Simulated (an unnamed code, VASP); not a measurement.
**One calculation of CsBr, two programs**

```xyz
2
Lattice="4.3225 0.0000 0.0000 0.0000 4.3225 0.0000 0.0000 0.0000 4.3225" Properties=species:S:1:pos:R:3 pbc="T T T"
Cs    0.0000    0.0000    0.0000
Br    2.1613    2.1613    2.1613
```

Alike in both runs: task relaxation of the atoms; functional r2SCAN; k mesh 8 × 8 × 8; occupations fermi-dirac, width 0.02 eV; no spin polarisation.

|  | VASP | unnamed code |
| --- | --- | --- |
| version | VASP 6.6.1 | unnamed code |
| potentials or method | VASP PAW PBE potentials, release 64 (Cs_sv, Br) | PAW plane waves |
| plane-wave cutoff (eV) | 500 | 500 |
| valence electrons in the cell | 16 | 16 |

VASP gave:

* gap on the k mesh at the Fermi level, each at its own relaxed structure (eV): 5.18

Q: Estimate the unnamed code's values.

A: gap on the k mesh at the Fermi level, each at its own relaxed structure (eV): 5.19.

VASP's potentials were made for PBE, not for r2SCAN. The unnamed code's warnings: stress scf threshold loose.

Neither program's run includes spin-orbit coupling. Noted on VASP's run: the relaxation stopped at its first step, so nothing moved.

Cost of the runs:

- unnamed code: 4.6 s of wall time on 2 threads of an Intel Xeon Platinum 8488C (Sapphire Rapids), started by `dft run input.yaml --threads 2 --pin off --max-ram 5632MiB --backend cpu --events-out ev --progress --plain --runs-dir out`.

Each run was timed once on a host shared with other jobs, which can slow it. The unnamed code's time covers its whole relaxation. The unnamed code was a development build.
